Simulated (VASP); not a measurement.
A run of VASP 6.6.1 is set up as follows.

INCAR

```
PREC = Accurate ; ENCUT = 600
EDIFF = 1E-7 ; ISMEAR = -1
SIGMA = 0.15 ; LREAL = False
LASPH = True ; NELM = 120
ALGO = Normal ; ISIF = 3
LWAVE = False ; LCHARG = False
GGA = PE ; IVDW = 13
IBRION = 2 ; NSW = 80
EDIFFG = -0.05 ; GGA_COMPAT = False
NELMIN = 4
```

The input KPOINTS:

```
regular mesh
0
Gamma
  12 12 12
```

The input POSCAR:

```
TiC
1.0
    0.0000000000      2.1593000000      2.1593000000
    2.1593000000      0.0000000000      2.1593000000
    2.1593000000      2.1593000000      0.0000000000
Ti C
1 1
Direct
    0.0000000000      0.0000000000      0.0000000000
    0.5000000000      0.5000000000      0.5000000000
```

Potentials or basis: VASP PAW PBE potentials, release 64 (Ti_sv, C).

Command:

```console
$ cat potpaw_PBE.64/Ti_sv/POTCAR potpaw_PBE.64/C/POTCAR > POTCAR
$ mpirun -np 1 vasp_std > vasp.out
```

Estimate the dispersion energy per atom.

-0.282 eV.

Predict the relaxed cell.

a = 3.045 Å, b = 3.045 Å, c = 3.045 Å, α = 60.00°, β = 60.00°, γ = 60.00°.

Predict the space group after relaxing (to 0.1 Å).

Fm-3m (No. 225).

Predict the relaxed volume.

9.98 Å³/atom.

The path:
```tsv
step	energy change (eV)	largest force (eV/Å)	pressure (GPa)	volume (Å³)
1	0.0000	0.0000	-2.17	20.14
2	0.0008	0.0000	2.93	19.74
3	-0.0012	0.0000	0.01	19.96
```

Cost: the PBE+D4 cell relaxation behind this (2 atoms in its input) took 35 s (wall time) on one MPI rank of Intel Xeon 8481C. The host was shared, so the time is rough.
